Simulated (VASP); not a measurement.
A run of VASP 6.6.1:

Contents of INCAR:

```
ALGO = Normal
DIPOL = 0.5 0.5 0.500
EDIFF = 1E-6
ENCUT = 520
GGA = CA
GGA_COMPAT = F
IDIPOL = 3
ISIF = 2
ISMEAR = 0
LASPH = T
LCHARG = F
LDIPOL = T
LREAL = F
LWAVE = F
NBANDS = 11
NELM = 120
NELMDL = -8
PREC = Accurate
SIGMA = 0.02
```

KPOINTS

```
k-points
0
Gamma
  9 9 1
```

File POSCAR:

```
MgO
1.0
    3.2448949997      0.0000000000      0.0000000000
   -1.6224474999      2.8101615024      0.0000000000
    0.0000000000      0.0000000000     28.0000000000
Mg O
1 1
Direct
    0.3333333333      0.6666666667      0.5000000406
    0.6666666667      0.3333333333      0.4999999594
```

Potentials or basis: VASP PAW LDA potentials, release 64 (Mg, O).

Launch:

```bash
$ cat potpaw_LDA.64/Mg/POTCAR potpaw_LDA.64/O/POTCAR > POTCAR
$ mpirun -np 1 vasp_std > vasp.out
```

Hardware: 1 thread of Intel Xeon 6975P-C, with other jobs on the host.

Question: Estimate the wall time of this run.

Answer: It took 36 s on 1 thread of Intel Xeon 6975P-C, with other jobs on the host, peak memory 0.27 GiB. Counts: scf iterations 24, k points 12.
